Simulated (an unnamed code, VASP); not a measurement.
# GaP: VASP beside the unnamed code

The input INCAR:

```
SYSTEM = GaP
ALGO = Normal
EDIFF = 1E-7
EDIFFG = -0.002
ENCUT = 450
GGA = PS
GGA_COMPAT = .False.
IBRION = 2
ISIF = 2
ISMEAR = 0
LASPH = .True.
LCHARG = .False.
LREAL = .False.
LWAVE = .False.
NELM = 120
NELMIN = 4
NSW = 60
PREC = Accurate
SIGMA = 0.02
```

KPOINTS

```
k-points
0
Gamma
  8 8 8
  0 0 0
```

The input POSCAR:

```
GaP
1.0
   -0.0144066832      2.7064392906      2.7307453443
    2.7064392906     -0.0144066832      2.7307453443
    2.6920326074      2.6920326074      0.0000000000
Ga P
1 1
Direct
   -0.0007710970     -0.0007710970      0.0007710970
    0.2507710970      0.2507710970      0.2492289030
```

Input for the unnamed code:

```yaml
crystal:
  lattice:
    - [-0.0144066832, 2.7064392906, 2.7307453443]
    - [2.7064392906, -0.0144066832, 2.7307453443]
    - [2.6920326074, 2.6920326074, 0.0]
  atoms:
    - { symbol: Ga, position: [-0.000771097, -0.000771097, 0.000771097] }
    - { symbol: P, position: [0.250771097, 0.250771097, 0.249228903] }
basis:
  ecutwfc: 600.0
kpoints:
  mp_grid: { grid: [8, 8, 8] }
hamiltonian:
  xc: pbesol
  pseudopotentials: { kind: paw }
scf:
  occupations: { method: gaussian, width: 0.02 }
output:
  forces: true
  stress: true
  eigenvalues: true
  write_density: true
  write_potential: true
  elf: true
  volumetric_format: npy
relax:
  adjacent_minimum: "off"
  f_tol: 0.002
  max_steps: 40
```

Change from the starting cell: strained cell.

Alike in both runs: task relaxation of the atoms; functional PBEsol; k mesh 8 × 8 × 8; occupations gaussian, width 0.02 eV; no spin polarisation.

|  | VASP | unnamed code |
| --- | --- | --- |
| version | VASP 6.6.1 | unnamed code |
| potentials or method | VASP PAW PBE potentials, release 64 (Ga_d, P), cutoff 450 eV | scalar-relativistic, plane waves, PAW |
| valence electrons in the cell | 18 | 18 |

|  | VASP | unnamed code | unnamed code less VASP |
| --- | --- | --- | --- |
| gap on the k mesh at the Fermi level, each at its own relaxed structure (eV) | 1.41 | 1.41 | -0.003 |

VASP's potentials were made for PBE, not for PBEsol. The unnamed code's warnings: stress scf threshold loose.

How long it took:

|  | VASP | unnamed code |
| --- | --- | --- |
| wall time | not given | 4.9 s |
| run on | 1 core | 4 threads |
| processor | Intel Xeon 8259CL | Intel Xeon Platinum 8259CL (Skylake/Cascade Lake) |
| launch command | `mpirun -np 1 vasp_std > vasp.out` | `dft run input.yaml --threads 4 --pin off --max-ram 8192MiB --backend cpu --events-out ev --progress --plain --runs-dir out` |

Each run was timed once on a shared host, so it is rough. The unnamed code's time covers its whole relaxation, of 2 steps. The unnamed code was a development build. These times show the scale of the cost.
